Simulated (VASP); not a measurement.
A run of VASP 6.6.1:

File INCAR:

```
PREC     = Accurate       # precision mode
ENCUT    = 600            # plane-wave cutoff, eV
EDIFF    = 1E-6           # SCF threshold, eV
ISMEAR   = -1             # smearing method
SIGMA    = 0.06122561905347299 # smearing width, eV
LREAL    = False          # projectors in reciprocal space
LASPH    = True           # aspherical terms in the spheres
NELM     = 120            # most SCF steps
ALGO     = Normal         # electronic algorithm
ISIF     = 2              # what is computed and relaxed
LWAVE    = False          # write WAVECAR
LCHARG   = True           # write CHGCAR
GGA      = PE             # functional
LELF     = True           # ELF
LVHAR    = True         
NBANDS   = 20             # bands
GGA_COMPAT= False
```

The input KPOINTS:

```
regular mesh
0
Gamma
  13 13 13
```

File POSCAR:

```
Ni2O
1.0
    0.0000000000      2.4934879508      2.4934879508
    2.4934879508      0.0000000000      2.4934879508
    2.4934879508      2.4934879508      0.0000000000
Ni O
2 1
Direct
    0.2500000000      0.2500000000      0.2500000000
    0.7500000000      0.7500000000      0.7500000000
    0.0000000000      0.0000000000      0.0000000000
```

Potentials or basis: VASP PAW PBE potentials, release 64 (Ni, O).

Command:

```sh
$ cat potpaw_PBE.64/Ni/POTCAR potpaw_PBE.64/O/POTCAR > POTCAR
$ mpirun -np 1 vasp_std > vasp.out
```

Hardware: 1 thread of Intel Xeon 8481C, on a shared host.

Task: How long does it take, and how much memory?

Result: It took 110 s on 1 thread of Intel Xeon 8481C, on a shared host, peak memory 0.2 GiB. Counts: scf iterations 14, k points 84.
